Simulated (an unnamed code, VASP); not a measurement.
# Two plane-wave programs on Hf8O15

```
Hf O
1.0
    -0.89291    5.21249    5.27760
     4.26871    0.00000    5.27256
     5.16162    5.21249   -0.00503
Hf O
8 15
Cartesian
  0.8180 2.3714 3.7481
  5.0669 7.5746 9.0114
  8.1952 4.9626 4.1661
  3.0370 4.9596 4.1589
  3.4706 2.8260 1.5363
  7.7471 8.0631 6.7875
  5.4906 5.4561 6.3785
  0.3350 5.4507 6.3636
  6.6230 3.8579 5.1359
  3.6662 4.4566 6.1962
  2.3886 1.2471 2.7742
  6.5989 6.4468 8.0398
  7.0683 6.5896 5.4007
  1.8998 6.5345 5.4021
  1.8814 3.9253 2.5388
  6.1894 9.1488 7.7480
  0.1005 1.8060 1.7714
  4.3669 7.0518 6.9887
  4.5879 4.4495 0.9296
  4.1538 3.3559 3.5533
  8.4581 8.5808 8.8529
  4.8317 5.9558 4.3794
  3.9306 5.9737 9.6453
```

Alike in both runs: functional PBE; k mesh 1 × 1 × 1; occupations fermi-dirac, width 0.01 eV; no spin polarisation.

The unnamed code relaxed the structure, and its values are those at the end. VASP's run is a single point on that final structure, the one shown.

|  | VASP | unnamed code |
| --- | --- | --- |
| version | VASP 6.6.1 | unnamed code |
| potentials or method | VASP PAW PBE potentials, release 64 (Hf_pv, O), cutoff 520 eV | plane-wave PAW DFT |
| valence electrons in the cell | 170 | 298 |

```csv
,VASP,unnamed code,unnamed code less VASP
rms of the force components (eV/Å),0.048,0.003,-0.0446
```

VASP's potentials hold 170 valence electrons a cell and the unnamed code's 298, so a difference there can come from the potentials and not from the codes.

Spin-orbit coupling is off throughout.

Cost of the runs:

- unnamed code: 5 s of wall time on 1 NVIDIA H100 GPU, with 2 threads of an AMD EPYC 7R13 (Zen 3).

Each time is that of a single run on a host shared with other jobs, which can slow it. The unnamed code's time covers its whole relaxation, of 6 steps. The unnamed code was a development build.
